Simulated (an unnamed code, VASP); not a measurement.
One calculation of BaO, two programs

INCAR

```
SYSTEM = BaO
PREC = Accurate ; ENCUT = 600
EDIFF = 1E-6 ; ISMEAR = -1
SIGMA = 0.05 ; LREAL = .False.
LASPH = .True. ; NELM = 120
ALGO = Normal ; ISIF = 2
LWAVE = .False. ; LCHARG = .True.
LELF = .True. ; LVHAR = .True.
NBANDS = 15 ; GGA_COMPAT = .False.
```

The input KPOINTS:

```
regular mesh
0
Gamma
  8 8 8
  0 0 0
```

The input POSCAR:

```
BaO
1.0
    0.0000000000      2.6938617990      2.6938617990
    2.6938617990      0.0000000000      2.6938617990
    2.6938617990      2.6938617990      0.0000000000
Ba O
1 1
Direct
    0.0000000000      0.0000000000      0.0000000000
    0.5000000000      0.5000000000      0.5000000000
```

Contents of input.yaml:

```yaml
crystal:
  lattice:
    - [0.0, 2.693861799, 2.693861799]
    - [2.693861799, 0.0, 2.693861799]
    - [2.693861799, 2.693861799, 0.0]
  atoms:
    - { symbol: Ba, position: [0.0, 0.0, 0.0] }
    - { symbol: O, position: [0.5, 0.5, 0.5] }
hamiltonian:
  xc: lda
  pseudopotentials: { kind: paw }
kpoints:
  mp_grid: { grid: [8, 8, 8] }
scf:
  occupations: { method: fermi_dirac, width: 0.05 }
output:
  forces: true
  stress: true
  eigenvalues: true
```

Alike in both runs: task single point; functional LDA; k mesh 8 × 8 × 8; occupations fermi-dirac, width 0.05 eV; no spin polarisation.

```csv
,VASP,unnamed code
version,VASP 6.6.1,unnamed code
potentials or method,"VASP PAW LDA potentials, release 64 (Ba_sv, O)",unnamed-code PAW
plane-wave cutoff (eV),600,420
valence electrons in the cell,16,16
```

VASP gave:

```
gap on the k mesh at the Fermi level (eV) : 1.48
least direct gap on the mesh (eV)         : 1.48
pressure (GPa)                            : 4.8
```

**Question.** Which values does the unnamed code return?

**Answer.** gap on the k mesh at the Fermi level (eV): 1.57; least direct gap on the mesh (eV): 1.57; pressure (GPa): 2.3.

LDA's correlation is that of Perdew and Zunger in VASP and of Perdew and Wang (1992) in the unnamed code.

Neither program's run includes spin-orbit coupling.

Cost of the runs:

|  | VASP | unnamed code |
| --- | --- | --- |
| wall time | not given | 1.2 s |
| run on | 1 core | 2 threads |
| processor | Intel Xeon 6975P-C (Granite Rapids) | AMD EPYC 7R43 (Zen 3) |
| launch command | `mpirun -np 1 vasp_std > vasp.out` | `dft run input.yaml --threads 2 --pin off --max-ram 5632MiB --backend cpu --events-out ev --progress --plain --runs-dir out` |

Each time is that of a single run on a host shared with other jobs, which can slow it. A time includes anything else that the run computed. The unnamed code was a development build. These times show the scale of the cost.
